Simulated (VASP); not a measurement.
ZnAu, 2 atoms in the cell. Symmetry: Cmmm, No. 65, orthorhombic system. Conventional cell: a = 4.362 Å, b = 4.540 Å, c = 3.147 Å, α = 90.00°, β = 90.00°, γ = 90.00°. Au (site symmetry mmm) has 8 Zn at 2.69 to 2.76 Å and 6 Au at 3.15 Å within 3.5 Å. Within 3.5 Å of Zn (site symmetry mmm) lie 8 Au at 2.69 to 2.76 Å and 6 Zn at 3.15 Å. 

| Item | Value |
| --- | --- |
| Program | VASP 6.6.1 |
| Task | single point |
| Functional | PBEsol |
| Potentials or basis | VASP PAW PBE potentials, release 64 (Au, Zn) |
| Cutoff | 500 eV |
| k mesh | 7 × 7 × 7 |
| Occupations | fermi-dirac, width 0.05 eV |
| Spin | no spin polarisation |
| Dipole correction | no |
| Further INCAR settings | ALGO = Normal; EDIFF = 1e-06; NBANDS = 18 |

Potentials or basis: VASP PAW PBE potentials, release 64 (Au, Zn).

The run is started by

```sh
$ cat potpaw_PBE.64/Au/POTCAR potpaw_PBE.64/Zn/POTCAR > POTCAR
$ mpirun -np 1 vasp_std > vasp.out
```

Hardware: 1 thread of Intel(R) Xeon(R) Platinum 8488C (Sapphire Rapids), with other jobs on the host.

How long does it take, and how much memory?

Wall time 11 s on 1 thread of Intel(R) Xeon(R) Platinum 8488C (Sapphire Rapids), on a shared host, peak memory 0.16 GiB. Counts: scf iterations 11, k points 64.
